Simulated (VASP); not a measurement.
# Ti4CuS8 in VASP: notebook

The runs below take Ti4CuS8 through single point, with PBE.

Everything below comes from runs of VASP 6.6.1. Logs are shortened: lines on timing, memory, paths and dates and some standing lists are left out, and cuts for length are marked.

## (1) The cell of the first run

The cell holds a slab with vacuum, 13 atoms: a = 6.820 Å, b = 6.820 Å, c = 14.900 Å, α = 90.00°, β = 90.00°, γ = 120.00°.

## (2) Single point, PBE

Input file INCAR:

```
SYSTEM = Ti4CuS8
PREC     = Accurate       ! precision mode
ENCUT    = 520            ! plane-wave cutoff, eV
EDIFF    = 1E-6           ! SCF threshold, eV
ISMEAR   = 0              ! smearing method
SIGMA    = 0.05           ! smearing width, eV
LREAL    = .FALSE.        ! projectors in reciprocal space
LASPH    = .TRUE.         ! aspherical terms in the spheres
NELM     = 100            ! most SCF steps
ALGO     = Normal         ! electronic algorithm
ISIF     = 2              ! what is computed and relaxed
LWAVE    = .FALSE.        ! write WAVECAR
LCHARG   = .TRUE.         ! write CHGCAR
GGA      = PE             ! functional
LELF     = .TRUE.         ! ELF
LVHAR    = .TRUE.       
NBANDS   = 66             ! bands
```

Input file KPOINTS:

```
Automatic mesh
0
G
  3 3 1
  0 0 0
```

Input file POSCAR:

```
Ti4CuS8
1.0
    6.8200000000      0.0000000000      0.0000000000
   -3.4100000000      5.9062930000      0.0000000000
    0.0000000000      0.0000000000     14.9000000000
Ti S Cu
4 8 1
Direct
    0.0035530529      0.0032031944      0.1682736049
    0.0002931644      0.5015633764      0.1553879686
    0.4986430463      0.0032097014      0.1682723959
    0.4986433721      0.4982865668      0.1682728847
    0.3335792112      0.1682491768      0.2647173978
    0.1685829172      0.3332387474      0.0700377387
    0.3398643488      0.6713906941      0.2659406653
    0.1685773799      0.8382564363      0.0700427716
    0.8304284824      0.1619558431      0.2659463364
    0.6635703080      0.3332469770      0.0700443062
    0.8304076929      0.6714101341      0.2659521890
    0.6669113492      0.8349139258      0.0754159064
    0.0002280748      0.5015921265      0.3306220343
```

Potentials or basis: VASP PAW PBE potentials, release 64 (Ti_sv, S, Cu).

The run is started by

```sh
cat potpaw_PBE.64/Ti_sv/POTCAR potpaw_PBE.64/S/POTCAR potpaw_PBE.64/Cu/POTCAR > POTCAR
mpirun -np 1 vasp_std > vasp.out
```

OUTCAR:

```text
SYSTEM = Ti4CuS8
   PREC = Accurate
   ENCUT = 520
   EDIFF = 1E-6
   ISMEAR = 0
   LREAL = .FALSE.
   LASPH = .TRUE.
   NELM = 100
   ISIF = 2
   GGA = PE

 ion  position               nearest neighbor table
   1  0.004  0.003  0.168-   5 2.42  12 2.42   8 2.44   6 2.44  11 2.44   9 2.44
   2  0.000  0.502  0.155-   6 2.36   8 2.36  10 2.36   7 2.60   9 2.60  11 2.60  13 2.61
   3  0.499  0.003  0.168-  12 2.42   5 2.42  10 2.44   8 2.44   9 2.44   7 2.44
   4  0.499  0.498  0.168-   5 2.42  12 2.42  10 2.44   6 2.44  11 2.44   7 2.44
   5  0.334  0.168  0.265-   1 2.42   4 2.42   3 2.42
   6  0.169  0.333  0.070-   2 2.36   1 2.44   4 2.44
   7  0.340  0.671  0.266-  13 2.23   3 2.44   4 2.44   2 2.60
   8  0.169  0.838  0.070-   2 2.36   1 2.44   3 2.44
   9  0.830  0.162  0.266-  13 2.23   3 2.44   1 2.44   2 2.60
  10  0.664  0.333  0.070-   2 2.36   4 2.44   3 2.44
  11  0.830  0.671  0.266-  13 2.23   4 2.44   1 2.44   2 2.60
  12  0.667  0.835  0.075-   3 2.42   4 2.42   1 2.42
  13  0.000  0.502  0.331-  11 2.23   9 2.23   7 2.23   2 2.61

  LATTYP: Found a hexagonal cell.
 ALAT       =     6.8200000000
 C/A-ratio  =     2.1847507331

  Lattice vectors:

 A1 = (   6.8200000000,   0.0000000000,   0.0000000000)
 A2 = (  -3.4100000000,   5.9062930000,   0.0000000000)
 A3 = (   0.0000000000,   0.0000000000,  14.9000000000)

Analysis of symmetry for initial positions (statically):
=====================================================================
 Subroutine PRICEL returns:
 Original cell was already a primitive cell.

 Routine SETGRP: Setting up the symmetry group for a
 hexagonal supercell.

 Subroutine GETGRP returns: Found  1 space group operations
 (whereof  1 operations were pure point group operations)
 out of a pool of 24 trial point group operations.

The static configuration has the point symmetry C_1 .

Analysis of symmetry for dynamics (positions and initial velocities):
=====================================================================
 Subroutine PRICEL returns:
 Original cell was already a primitive cell.

 Routine SETGRP: Setting up the symmetry group for a
 hexagonal supercell.

 Subroutine GETGRP returns: Found  1 space group operations
 (whereof  1 operations were pure point group operations)
 out of a pool of 24 trial point group operations.

The dynamic configuration has the point symmetry C_1 .

 Subroutine INISYM returns: Found  1 space group operations
 (whereof  1 operations are pure point group operations),
 and found     1 'primitive' translations

----------------------------------------------------------------------------------------

                                     Primitive cell

  volume of cell :     600.1857

  direct lattice vectors                    reciprocal lattice vectors
     6.820000000  0.000000000  0.000000000     0.146627566  0.084655468  0.000000000
    -3.410000000  5.906293000  0.000000000     0.000000000  0.169310937  0.000000000
     0.000000000  0.000000000 14.900000000     0.000000000  0.000000000  0.067114094

  length of vectors
     6.820000000  6.819999780 14.900000000     0.169310931  0.169310937  0.067114094

  position of ions in fractional coordinates (direct lattice)
     0.003553053  0.003203194  0.168273605
     0.000293164  0.501563376  0.155387969
     0.498643046  0.003209701  0.168272396
     0.498643372  0.498286567  0.168272885
     0.333579211  0.168249177  0.264717398
     0.168582917  0.333238747  0.070037739
     0.339864349  0.671390694  0.265940665
     0.168577380  0.838256436  0.070042772
     0.830428482  0.161955843  0.265946336
     0.663570308  0.333246977  0.070044306
     0.830407693  0.671410134  0.265952189
     0.666911349  0.834913926  0.075415906
     0.000228075  0.501592127  0.330622034

  ion indices of the primitive-cell ions
   primitive index   ion index
                 1           1
                 2           2
                 3           3
                 4           4
                 5           5
                 6           6
                 7           7
                 8           8
                 9           9
                10          10
                11          11
                12          12
                13          13

----------------------------------------------------------------------------------------

 KPOINTS: Automatic mesh

Automatic generation of k-mesh.
 Grid dimensions read from file:
 generate k-points for:    3    3    1

 Generating k-lattice:

  Cartesian coordinates                     Fractional coordinates (reciprocal lattice)
     0.048875855  0.028218489  0.000000000     0.333333333  0.000000000  0.000000000
     0.000000000  0.056436979  0.000000000     0.000000000  0.333333333  0.000000000
     0.000000000  0.000000000  0.067114094     0.000000000  0.000000000  1.000000000

  Length of vectors
     0.056436977  0.056436979  0.067114094

  Shift w.r.t. Gamma in fractional coordinates (k-lattice)
     0.000000000  0.000000000  0.000000000

 Subroutine IBZKPT returns following result:
 ===========================================

 Found      5 irreducible k-points:

 Following reciprocal coordinates:
            Coordinates               Weight
  0.000000  0.000000  0.000000      1.000000
  0.333333  0.000000  0.000000      2.000000
  0.000000  0.333333  0.000000      2.000000
 -0.333333  0.333333  0.000000      2.000000
  0.333333  0.333333  0.000000      2.000000
   k-points           NKPTS =      5   k-points in BZ     NKDIM =      5   number of bands    NBANDS=     66
   number of dos      NEDOS =    301   number of ions     NIONS =     13
   total plane-waves  NPLWV = 326592
   dimension x,y,z NGX =    54 NGY =   54 NGZ =  112
   dimension x,y,z NGXF=   108 NGYF=  108 NGZF=  224
   ions per type =               4   8   1
   NGX,Y,Z   is equivalent  to a cutoff of  13.16, 13.16, 12.50 a.u.
   NGXF,Y,Z  is equivalent  to a cutoff of  26.33, 26.33, 24.99 a.u.
 SYSTEM =  Ti4CuS8
   PREC   = accura    normal or accurate (medium, high low for compatibility)
   ISTART =      0    job   : 0-new  1-cont  2-samecut
   ICHARG =      2    charge: 1-file 2-atom 10-const
   ISPIN  =      1    spin polarized calculation?
   LNONCOLLINEAR =      F non collinear calculations
   LSORBIT =      F    spin-orbit coupling
   LASPH  =      T    aspherical Exc in radial PAW
   ENCUT  =  520.0 eV  38.22 Ry    6.18 a.u.  12.68 12.68 27.70*2*pi/ulx,y,z
   NELM   =    100;   NELMIN=  2; NELMDL= -5     # of ELM steps
   EDIFF  = 0.1E-05   stopping-criterion for ELM
   LREAL  =      F    real-space projection
   EDIFFG = 0.1E-04   stopping-criterion for IOM
   NSW    =      0    number of steps for IOM
   IBRION =     -1    ionic relax: 0-MD 1-quasi-New 2-CG
   NFREE  =      0    steps in history (QN), initial steepest desc. (CG)
   ISIF   =      2    stress and relaxation
   ISYM   =      2    0-nonsym 1-usesym 2-fastsym
   POTIM  = 0.5000    time-step for ionic-motion
   TEBEG  =    0.0;   TEEND  =   0.0 temperature during run
   PSTRESS=    0.0 pullay stress
   NELECT =     107.0000    total number of electrons
   NUPDOWN=      -1.0000    fix difference up-down
   EMIN   =  10.00;   EMAX   =-10.00  energy-range for DOS
   EFERMI =   0.00;   METHOD = LEGACY
   ISMEAR =     0;   SIGMA  =   0.05  broadening in eV -4-tet -1-fermi 0-gaus
   EFERMI_NEDOS =   21; number of points for ismear=-14 and -15
   IALGO  =     38    algorithm
   IMIX   =      4    mixing-type and parameters
     AMIX     =   0.40;   BMIX     =  1.00
     AMIX_MAG =   1.60;   BMIX_MAG =  1.00
  volume/ion in A,a.u.               =      46.17       311.56
  Fermi-wavevector in a.u.,A,eV,Ry     =   0.921384  1.741164 11.550657  0.848949
  Thomas-Fermi vector in A             =   2.046795
   LORBIT       =      0    0 simple, 1 ext, 2 COOP (PROOUT), +10 PAW based schemes
   GGA     = PE    functional components
   LHFCALC =     F    Hartree Fock is set to
   AEXX    =    0.0000 exact exchange contribution
   IVDW    =     0    specifies the selected vdW correction
   LEPSILON=     F    determine dielectric tensor
   LRPA    =     F    only Hartree local field effects (RPA)
 non-spin polarized calculation
 Gauss-broadening in eV      SIGMA  =   0.05
  energy-cutoff  :      520.00
  volume of cell :      600.19
 maximum number of plane-waves:     16183
 NGX is ok and might be reduce to    54
   NGX = 25   NGY = 25   NGZ = 55

 number of electron     107.0000021 magnetization

 Free energy of the ion-electron system (eV)
  ---------------------------------------------------
  ext. energy  EPLUGINS =         0.00000000
  ---------------------------------------------------
  free energy    TOTEN  =       -82.89845451 eV

  energy without entropy =      -82.88326264  energy(sigma->0) =      -82.89085858

 E-fermi :  -0.6328     XC(G=0):  -4.8021

 val. band max:       -0.7284189153   @ k =   0.0000   0.0000   0.0000
 cond. band min:      -0.6092300252   @ k =  -0.3333   0.3333   0.0000
 fundamental gap:      0.1191888901
 Fermi energy:        -0.6328061834

 k-point     1 :       0.0000    0.0000    0.0000
  band No.  band energies     occupation
      1     -58.4267      2.00000
      2     -58.3827      2.00000
      3     -58.3742      2.00000
      4     -58.3741      2.00000
      5     -34.7300      2.00000
      6     -34.7299      2.00000
[... 57 lines left out ...]
     64       1.1529      0.00000
     65       1.1529      0.00000

 k-point     2 :       0.3333    0.0000    0.0000
  band No.  band energies     occupation
      1     -58.4264      2.00000
      2     -58.3811      2.00000
      3     -58.3760      2.00000
      4     -58.3741      2.00000
      5     -34.7168      2.00000
      6     -34.7058      2.00000
[... 261 lines left out ...]
     64       0.9826      0.00000
     65       1.1114      0.00000
 [bands above 65 left out]

------------------------ aborting loop because EDIFF is reached ----------------------------------------

  FORCE on cell =-STRESS in cart. coord.  units (eV):
  Direction    XX          YY          ZZ          XY          YZ          ZX
  --------------------------------------------------------------------------------------
  -------------------------------------------------------------------------------------
  Total        2.2136928      2.2134011     -0.0317772     -0.0023611      0.0000252     -0.0000005
  in kB        5.9093852      5.9086066     -0.0848282     -0.0063030      0.0000673     -0.0000014
  external PRESSURE =       3.9110545 kB  Pullay stress =       0.0000000 kB

 VOLUME and BASIS-vectors are now :
 -----------------------------------------------------------------------------
  energy-cutoff  :      520.00
  volume of cell :      600.19
      direct lattice vectors                 reciprocal lattice vectors
     6.820000000  0.000000000  0.000000000     0.146627566  0.084655468  0.000000000
    -3.410000000  5.906293000  0.000000000     0.000000000  0.169310937  0.000000000
     0.000000000  0.000000000 14.900000000     0.000000000  0.000000000  0.067114094

 POSITION                                       TOTAL-FORCE (eV/Angst)
 -----------------------------------------------------------------------------------
      0.01331      0.01892      2.50728         0.003636      0.002260     -0.010046
     -1.70833      2.96238      2.31528        -0.000353      0.000334      0.003328
      3.38980      0.01896      2.50726        -0.004061      0.002310     -0.010056
      1.70159      2.94303      2.50727        -0.000189     -0.004137     -0.010264
      1.70128      0.99373      3.94429         0.000069     -0.000149      0.009847
      0.01339      1.96821      1.04356         0.002016     -0.001143     -0.000939
      0.02843      3.96543      3.96252         0.012500      0.007632     -0.000672
     -1.70876      4.95099      1.04364         0.000015      0.002569     -0.000841
      5.11125      0.95656      3.96260        -0.000018     -0.014688     -0.000973
      3.38918      1.96825      1.04366        -0.001936     -0.001109     -0.000933
      3.37387      3.96554      3.96269        -0.012363      0.007541     -0.000626
      1.70128      4.93125      1.12370         0.000050      0.000043     -0.005385
     -1.70887      2.96255      4.92627         0.000633     -0.001463      0.027561
 -----------------------------------------------------------------------------------
    total drift:                                0.000776     -0.001828     -0.002120

  FREE ENERGIE OF THE ION-ELECTRON SYSTEM (eV)
  ---------------------------------------------------
  free  energy   TOTEN  =       -82.8984545094 eV

  energy  without entropy=      -82.8832626417  energy(sigma->0) =      -82.89085858
```

Run time: 6.4 min. Hardware: 1 thread of AMD EPYC 9R45 (Zen 5), shared host; peak memory 0.72 GiB.

What came out:

```yaml
Free_energy: -82.8985 eV
Largest_force: 0.028 eV/Å
```

Forces on the atoms (eV/Å):
```
Ti   0.004  0.002 -0.010
Ti   0.000  0.000  0.003
Ti  -0.004  0.002 -0.010
Ti   0.000 -0.004 -0.010
S    0.000  0.000  0.010
S    0.002 -0.001 -0.001
S    0.013  0.008 -0.001
S    0.000  0.003 -0.001
S    0.000 -0.015 -0.001
S   -0.002 -0.001 -0.001
S   -0.012  0.008 -0.001
S    0.000  0.000 -0.005
Cu   0.001 -0.001  0.028
```

Levels at points of the mesh, in eV from the Fermi level:
```tsv
k point	band 49	band 50	band 51	band 52	band 53	band 54	band 55	band 56	band 57	band 58
(0.00, 0.00, 0.00)	-1.65	-1.36	-1.36	-0.16	-0.16	-0.12	-0.10	-0.10	0.36	0.36
```

With open d or f shells a metallic result of PBE can be an artefact of self-interaction; +U or a hybrid may open a gap.

## (3) Single point, PBE

Input file INCAR:

```
SYSTEM = Ti4CuS8
PREC = Accurate
ENCUT = 520
EDIFF = 1E-7
ISMEAR = 0
SIGMA = 0.05
LREAL = .FALSE.
LASPH = .TRUE.
NELM = 100
ALGO = Normal
ISIF = 2
LWAVE = .FALSE.
LCHARG = .FALSE.
GGA = PE
NBANDS = 66
```

KPOINTS is that of step 2.

Input file POSCAR:

```
Ti4CuS8
1.0
    6.8199998535      0.0000000000      0.0000000000
   -3.4099999267      5.9062931269      0.0000000000
    0.0000000000      0.0000000000     14.9000000000
Ti S Cu
4 8 1
Direct
   -0.0018485880     -0.0036971761      0.1693989692
   -0.0018485880      0.5018485880      0.1693989692
    0.5000000000      0.0000000000      0.1589400996
    0.5036971761      0.5018485880      0.1693989692
    0.3442751284      0.1557248716      0.2675600395
    0.1666666667      0.3333333333      0.0764323847
    0.3442751284      0.6885502567      0.2675600395
    0.1616984553      0.8308492276      0.0712666436
    0.8114497433      0.1557248716      0.2675600395
    0.6691507724      0.3383015447      0.0712666436
    0.8333333333      0.6666666667      0.2671854503
    0.6691507724      0.8308492276      0.0712666436
    0.1666666667      0.3333333333      0.3036375888
```

Potentials or basis: VASP PAW PBE potentials, release 64 (Ti_sv, S, Cu).

The run is started by

```sh
cat potpaw_PBE.64/Ti_sv/POTCAR potpaw_PBE.64/S/POTCAR potpaw_PBE.64/Cu/POTCAR > POTCAR
mpirun -np 1 vasp_std > vasp.out
```

Run time: 3.6 min. Hardware: 1 thread of AMD EPYC 9R45 (Zen 5), shared host; peak memory 0.68 GiB.

The run converged. Its results:

```yaml
Free_energy: -83.0130 eV
Largest_force: 0.018 eV/Å
```

Forces on the atoms (eV/Å):
```
Ti   0.000  0.011  0.014
Ti   0.010 -0.006  0.014
Ti   0.000  0.000  0.003
Ti  -0.010 -0.006  0.014
S    0.012 -0.007 -0.004
S    0.000  0.000 -0.011
S    0.000  0.014 -0.004
S   -0.001 -0.001 -0.010
S   -0.012 -0.007 -0.004
S    0.000  0.001 -0.010
S    0.000  0.000  0.002
S    0.001 -0.001 -0.010
Cu   0.000  0.000  0.007
```

Levels at points of the mesh, in eV from the Fermi level:
```tsv
k point	band 50	band 51	band 52	band 53	band 54	band 55	band 56	band 57
(0.00, 0.00, 0.00)	-1.57	-1.57	-0.26	-0.26	-0.21	0.02	0.02	0.32
```

With open d or f shells a metallic result of PBE can be an artefact of self-interaction; +U or a hybrid may open a gap.
